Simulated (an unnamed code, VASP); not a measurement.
## Si2W in VASP and in the unnamed code

```xyz
3
Lattice="-1.6027 1.6027 3.8980 1.6027 -1.6027 3.8980 1.6027 1.6027 -3.8980" Properties=species:S:1:pos:R:3 pbc="T T T"
W     0.0000    0.0000    0.0000
Si    0.0000    0.0000    2.6096
Si    0.0000    0.0000    5.1864
```

Alike in both runs: functional r2SCAN; dispersion rVV10; k mesh 18 × 18 × 18; occupations gaussian, width 0.1 eV; no spin polarisation.

The unnamed code relaxed the structure, and its values are those at the end. VASP's run is a single point on that final structure, the one shown.

```csv
,VASP,unnamed code
version,VASP 6.6.1,unnamed code
potentials or method,"VASP PAW PBE potentials, release 64 (W_sv, Si)","scalar-relativistic, plane waves, PAW"
plane-wave cutoff (eV),550,500
valence electrons in the cell,22,22
```

|  | VASP | unnamed code | unnamed code less VASP |
| --- | --- | --- | --- |
| gap on the k mesh at the Fermi level (eV) | none | none | - |
| pressure (GPa) | 0.6 | 0.0 | -0.56 |
| rms of the force components (eV/Å) | 0.006 | 0.000 | -0.0057 |

VASP's potentials were made for PBE, not for r2SCAN. A gap of «none» marks a metal or a gap that the smearing closes.

Neither program's run includes spin-orbit coupling.

Time and hardware:

- unnamed code: 74 s of wall time on 2 threads of an Intel Xeon 6975P-C (Granite Rapids), started by `dft run input.yaml --threads 2 --pin off --max-ram 5120MiB --backend cpu --events-out ev --progress --plain --runs-dir out`.

Each time is that of a single run on a shared host, so it is rough. The unnamed code's time covers its whole relaxation, of 6 steps. The unnamed code was a development build. These times show the scale of the cost.
